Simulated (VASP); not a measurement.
# W (Im-3m) in VASP: a series of runs, part 2 of 2

VASP 6.6.1. Earlier steps stand in the parts before.

## (3) Single point, LDA

This run uses another cell than the first one, of 15.45 Å³/atom.

Input file INCAR:

```
PREC     = Accurate       # precision mode
ENCUT    = 500            # plane-wave cutoff, eV
EDIFF    = 1E-6           # SCF threshold, eV
ISMEAR   = 0              # smearing method
SIGMA    = 0.1            # smearing width, eV
LREAL    = F              # projectors in reciprocal space
LASPH    = T              # aspherical terms in the spheres
NELM     = 120            # most SCF steps
ALGO     = Normal         # electronic algorithm
ISIF     = 2              # what is computed and relaxed
LWAVE    = F              # write WAVECAR
LCHARG   = T              # write CHGCAR
GGA      = CA             # functional
LELF     = T              # ELF
LVHAR    = T            
NBANDS   = 13             # bands
GGA_COMPAT= F
```

Input file KPOINTS:

```
regular mesh
0
Gamma
  8 8 8
```

Input file POSCAR:

```
W
1.0
   -1.5689684582      1.5689684582      1.5689684582
    1.5689684582     -1.5689684582      1.5689684582
    1.5689684582      1.5689684582     -1.5689684582
W
1
Direct
    0.0000000000      0.0000000000      0.0000000000
```

Potentials or basis: VASP PAW LDA potentials, release 64 (W_sv).

Started as:

```
cat potpaw_LDA.64/W_sv/POTCAR > POTCAR
mpirun -np 1 vasp_std > vasp.out
```

OUTCAR:

```text
PREC = Accurate
   ENCUT = 500
   EDIFF = 1E-6
   ISMEAR = 0
   LREAL = F
   LASPH = T
   NELM = 120
   ISIF = 2
   GGA = CA

 ion  position               nearest neighbor table
   1  0.000  0.000  0.000-

  LATTYP: Found a body centered cubic cell.
 ALAT       =     3.1379369164

  Lattice vectors:

 A1 = (  -1.5689684582,   1.5689684582,   1.5689684582)
 A2 = (   1.5689684582,  -1.5689684582,   1.5689684582)
[... 561 lines left out ...]
     11      25.8204      0.00000
     12      28.4025      0.00000
     13      29.4664      0.00000

 [... further k-points ...]

------------------------ aborting loop because EDIFF is reached ----------------------------------------

  FORCE on cell =-STRESS in cart. coord.  units (eV):
  Direction    XX          YY          ZZ          XY          YZ          ZX
  --------------------------------------------------------------------------------------
  -------------------------------------------------------------------------------------
  Total        0.1830794      0.1830794      0.1830794     -0.0000000     -0.0000000      0.0000000
  in kB       18.9866143     18.9866143     18.9866143     -0.0000000     -0.0000000      0.0000000
  external PRESSURE =      18.9866143 kB  Pullay stress =       0.0000000 kB

 VOLUME and BASIS-vectors are now :
 -----------------------------------------------------------------------------
  energy-cutoff  :      500.00
  volume of cell :       15.45
      direct lattice vectors                 reciprocal lattice vectors
    -1.568968458  1.568968458  1.568968458     0.000000000  0.318680721  0.318680721
     1.568968458 -1.568968458  1.568968458     0.318680721  0.000000000  0.318680721
     1.568968458  1.568968458 -1.568968458     0.318680721  0.318680721  0.000000000

 POSITION                                       TOTAL-FORCE (eV/Angst)
 -----------------------------------------------------------------------------------
      0.00000      0.00000      0.00000        -0.000000     -0.000000     -0.000000
 -----------------------------------------------------------------------------------
    total drift:                                0.000000     -0.000000      0.000000

  FREE ENERGIE OF THE ION-ELECTRON SYSTEM (eV)
  ---------------------------------------------------
  free  energy   TOTEN  =       -14.1016682286 eV

  energy  without entropy=      -14.1016661632  energy(sigma->0) =      -14.10166720
```

OSZICAR:

```text
N       E                     dE             d eps       ncg     rms          rms(c)
DAV:   1     0.831818674495E+02    0.83182E+02   -0.72419E+03   754   0.117E+03
DAV:   2    -0.130755352736E+02   -0.96257E+02   -0.92738E+02   849   0.312E+02
DAV:   3    -0.147546959361E+02   -0.16792E+01   -0.16754E+01   804   0.404E+01
DAV:   4    -0.147614189136E+02   -0.67230E-02   -0.67228E-02   834   0.277E+00
DAV:   5    -0.147614745407E+02   -0.55627E-04   -0.55627E-04   829   0.236E-01    0.221E+01
DAV:   6    -0.142484912610E+02    0.51298E+00   -0.38955E-01   799   0.817E+00    0.895E+00
DAV:   7    -0.141076124001E+02    0.14088E+00   -0.20233E-01   814   0.553E+00    0.554E-01
DAV:   8    -0.141016897754E+02    0.59226E-02   -0.43535E-03   774   0.895E-01    0.798E-02
DAV:   9    -0.141016672481E+02    0.22527E-04   -0.59400E-05   842   0.882E-02    0.566E-02
DAV:  10    -0.141016682560E+02   -0.10078E-05   -0.85309E-06   844   0.410E-02    0.640E-03
DAV:  11    -0.141016682286E+02    0.27340E-07   -0.20466E-07   457   0.549E-03
   1 F= -.14101668E+02 E0= -.14101667E+02  d E =-.206541E-05
```

stdout:

```text
POSCAR found type information on POSCAR W
 POSCAR found :  1 types and       1 ions
 scaLAPACK will be used
 LDA part: xc-table for (Slater(with rela. corr.)+CA(PZ))
 , standard interpolation
 POSCAR, INCAR and KPOINTS ok, starting setup
 FFT: planning ... GRIDC
 FFT: planning ... GRID_SOFT
 FFT: planning ... GRID
 WAVECAR not read
 entering main loop
```

It took 3.8 s on 1 thread of Intel Xeon 8481C, shared host; peak memory 0.12 GiB.

Results:

```yaml
Free_energy: -14.1017 eV
Pressure: 1.9 GPa
Band_gap_on_the_k_mesh: zero (bands 7 and 8 overlap by 6.64 eV)
```

Levels at points of the mesh, in eV from the Fermi level:
| k point | band 3 | band 4 | band 5 | band 6 | band 7 | band 8 | band 9 | band 10 | band 11 | band 12 |
| --- | --- | --- | --- | --- | --- | --- | --- | --- | --- | --- |
| (0.00, 0.00, 0.00) | -37.23 | -37.23 | -9.42 | -1.04 | -1.04 | -1.04 | 2.51 | 2.51 | 14.90 | 14.90 |
| (0.50, 0.00, 0.00) | -37.69 | -37.24 | -6.16 | -3.45 | 1.19 | 2.43 | 3.42 | 6.63 | 11.77 | 11.89 |
| (0.50, 0.50, 0.50) | -38.22 | -38.22 | -5.80 | -5.80 | 5.59 | 5.59 | 5.59 | 8.83 | 8.83 | 8.83 |

Caveat: spin-orbit coupling is left out, which moves the levels of the heavy elements.

## (4) Single point, LDA

Input file INCAR:

```
  PREC = Accurate
  ENCUT = 500
  EDIFF = 1E-6
  ISMEAR = 0
  SIGMA = 0.1
  LREAL = F
  LASPH = T
  NELM = 120
  ALGO = Normal
  ISIF = 2
  LWAVE = F
  LCHARG = F
  GGA = CA
  NBANDS = 13
  GGA_COMPAT = F
```

Input file KPOINTS:

```
Automatic mesh
0
Gamma
  14 14 14
```

Input file POSCAR:

```
W
1.0
   -1.5678029863      1.5678029863      1.5678029863
    1.5678029863     -1.5678029863      1.5678029863
    1.5678029863      1.5678029863     -1.5678029863
W
1
Direct
    0.0000000000      0.0000000000      0.0000000000
```

Potentials or basis: VASP PAW LDA potentials, release 64 (W_sv).

Started as:

```
cat potpaw_LDA.64/W_sv/POTCAR > POTCAR
mpirun -np 1 vasp_std > vasp.out
```

OUTCAR:

```text
PREC = Accurate
   ENCUT = 500
   EDIFF = 1E-6
   ISMEAR = 0
   LREAL = F
   LASPH = T
   NELM = 120
   ISIF = 2
   GGA = CA

 ion  position               nearest neighbor table
   1  0.000  0.000  0.000-

  LATTYP: Found a body centered cubic cell.
 ALAT       =     3.1356059726

  Lattice vectors:

 A1 = (  -1.5678029863,   1.5678029863,   1.5678029863)
 A2 = (   1.5678029863,  -1.5678029863,   1.5678029863)
 A3 = (   1.5678029863,   1.5678029863,  -1.5678029863)

Analysis of symmetry for initial positions (statically):
=====================================================================
 Subroutine PRICEL returns:
 Original cell was already a primitive cell.

 Routine SETGRP: Setting up the symmetry group for a
 body centered cubic supercell.

 Subroutine GETGRP returns: Found 48 space group operations
 (whereof 48 operations were pure point group operations)
 out of a pool of 48 trial point group operations.

The static configuration has the point symmetry O_h .

Analysis of symmetry for dynamics (positions and initial velocities):
=====================================================================
[... 160 lines left out ...]
 fundamental gap:      0.0363272480
 Fermi energy:        11.8728898429

 k-point     1 :       0.0000    0.0000    0.0000
  band No.  band energies     occupation
      1     -61.9813      2.00000
      2     -25.7445      2.00000
      3     -25.7445      2.00000
      4     -25.7445      2.00000
      5       2.0341      2.00000
      6      10.4224      2.00000
      7      10.4224      2.00000
      8      10.4224      2.00000
      9      13.9855      0.00000
     10      13.9855      0.00000
     11      26.3674      0.00000
     12      26.3674      0.00000
     13      26.3674      0.00000
[... 354 lines left out ...]
  band No.  band energies     occupation
      1     -61.8060      2.00000
      2     -26.8494      2.00000
      3     -26.6306      2.00000
      4     -25.9254      2.00000
      5       7.1484      2.00000
      6       8.6773      2.00000
      7       9.4462      2.00000
      8      14.2609      0.00000
      9      14.8908      0.00000
     10      20.3940      0.00000
     11      22.3600      0.00000
     12      24.4471      0.00000
     13      29.2743      0.00000

 [... further k-points ...]
[... 5 lines left out ...]
  --------------------------------------------------------------------------------------
  -------------------------------------------------------------------------------------
  Total        0.1719570      0.1719570      0.1719570      0.0000000      0.0000000     -0.0000000
  in kB       17.8729368     17.8729368     17.8729368      0.0000000      0.0000000     -0.0000000
  external PRESSURE =      17.8729368 kB  Pullay stress =       0.0000000 kB

 VOLUME and BASIS-vectors are now :
 -----------------------------------------------------------------------------
  energy-cutoff  :      500.00
  volume of cell :       15.41
      direct lattice vectors                 reciprocal lattice vectors
    -1.567802986  1.567802986  1.567802986     0.000000000  0.318917622  0.318917622
     1.567802986 -1.567802986  1.567802986     0.318917622  0.000000000  0.318917622
     1.567802986  1.567802986 -1.567802986     0.318917622  0.318917622  0.000000000

 POSITION                                       TOTAL-FORCE (eV/Angst)
 -----------------------------------------------------------------------------------
      0.00000      0.00000      0.00000         0.000000     -0.000000      0.000000
 -----------------------------------------------------------------------------------
    total drift:                                0.000000      0.000000      0.000000

  FREE ENERGIE OF THE ION-ELECTRON SYSTEM (eV)
  ---------------------------------------------------
  free  energy   TOTEN  =       -14.0966701119 eV

  energy  without entropy=      -14.0914255250  energy(sigma->0) =      -14.09404782
```

Wall time 10 s (1 thread of Intel Xeon 8481C, shared host); peak memory 0.13 GiB.

What came out:

```yaml
Free_energy: -14.0967 eV
Pressure: 1.8 GPa
Band_gap_on_the_k_mesh: zero (bands 7 and 8 overlap by 6.66 eV)
```

Levels at points of the mesh, in eV from the Fermi level:
```tsv
k point	band 3	band 4	band 5	band 6	band 7	band 8	band 9	band 10	band 11	band 12
(0.00, 0.00, 0.00)	-37.62	-37.62	-9.84	-1.45	-1.45	-1.45	2.11	2.11	14.49	14.49
(0.50, 0.00, 0.00)	-38.08	-37.63	-6.58	-3.86	0.80	2.03	3.03	6.25	11.41	11.49
(0.50, 0.50, 0.50)	-38.62	-38.62	-6.22	-6.22	5.21	5.21	5.21	8.44	8.44	8.44
```

Caveat: spin-orbit coupling is left out, which moves the levels of the heavy elements.

## (5) Overview

```tsv
cell	k mesh	smearing	gap on the mesh (eV)	pressure (GPa)
a = 2.715 Å, angles 109.5°, 1 atom	16 × 16 × 16	fermi-dirac 0.15 eV	none	1.9
a = 2.718 Å, angles 109.5°, 1 atom	8 × 8 × 8	gaussian 0.1 eV	none	1.9
a = 2.716 Å, angles 109.5°, 1 atom	14 × 14 × 14	gaussian 0.1 eV	none	1.8
```

Alike in all rows: task single point; level LDA; potentials or basis VASP PAW LDA potentials, release 64 (W_sv); no spin polarisation; cutoff (eV) 500.

Caveats: spin-orbit coupling is left out, which moves the levels of the heavy elements.

Total energies depend on the potentials used, so only differences within one code and one set of settings carry meaning.

The gap in the log of VASP goes by the Fermi energy; the results here count the filled bands.